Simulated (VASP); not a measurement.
B3Rh:

```
B Rh
1.0
     2.86494    0.00000    0.00000
    -1.43247    2.48111    0.00000
     0.00000    0.00000    5.49321
B Rh
3 1
Cartesian
  0.0000 1.6541 0.0000
  1.4325 0.8270 0.0000
  0.0000 0.0000 0.0000
  0.0000 0.0000 2.7466
```

The cell was generated, and may not be a known phase.

| Item | Value |
| --- | --- |
| Program | VASP 6.6.1 |
| Task | relaxation of cell and atoms |
| Functional | PBE |
| Potentials or basis | VASP PAW PBE potentials, release 64 (B, Rh_pv) |
| Cutoff | 500 eV |
| k mesh | 6 × 6 × 4 |
| Occupations | gaussian, width 0.1 eV |
| Spin | no spin polarisation |

At the start: pressure 8.2 GPa; volume 9.76 Å³/atom.

Q: How do energy, volume and symmetry change on relaxing?

A: Over 12 steps the energy falls by 342.0 meV/atom and the volume is 8.77 Å³/atom (-10.1 %); space group P6/mmm (No. 191, to 0.1 Å) before and after.

The path:
```csv
step,energy change (eV),largest force (eV/Å),pressure (GPa),volume (Å³)
1,0.0000,0.0000,8.19,39.05
2,-0.4926,0.0000,-17.17,41.74
3,-0.4986,0.0000,-18.37,41.92
4,-0.9503,0.0000,-18.20,39.91
5,0.3302,0.0000,28.89,33.05
6,-1.1510,0.0000,-16.31,38.72
7,-1.2561,0.0000,-9.57,36.78
8,-1.2621,0.0000,-12.38,37.39
9,-1.3665,0.0000,-1.74,35.39
10,-1.3676,0.0000,-0.40,35.18
11,-1.3676,0.0000,-0.14,35.13
12,-1.3679,0.0000,0.06,35.10
```

Final structure:
```xyz
4
Lattice="3.0537 0.0000 0.0000 -1.5269 2.6446 0.0000 0.0000 0.0000 4.3461" Properties=species:S:1:pos:R:3 pbc="T T T"
B     0.0000    1.7631    0.0000
B     1.5269    0.8815    0.0000
B     0.0000    0.0000    0.0000
Rh    0.0000    0.0000    2.1730
```

Caveat: the k points lie up to 0.40 Å⁻¹ apart in the final cell, too coarse for converged energies and pressures of a metal; a cell axis changed by over 15 % at a fixed basis, so the end point is rough.

The PBE cell relaxation behind this (4 atoms in its input) took 2.6 min of wall time on one MPI rank of Intel Xeon 8481C. Launch command: `mpirun -np 1 vasp_std > vasp.out`. The host was shared with other jobs, which can slow a run.
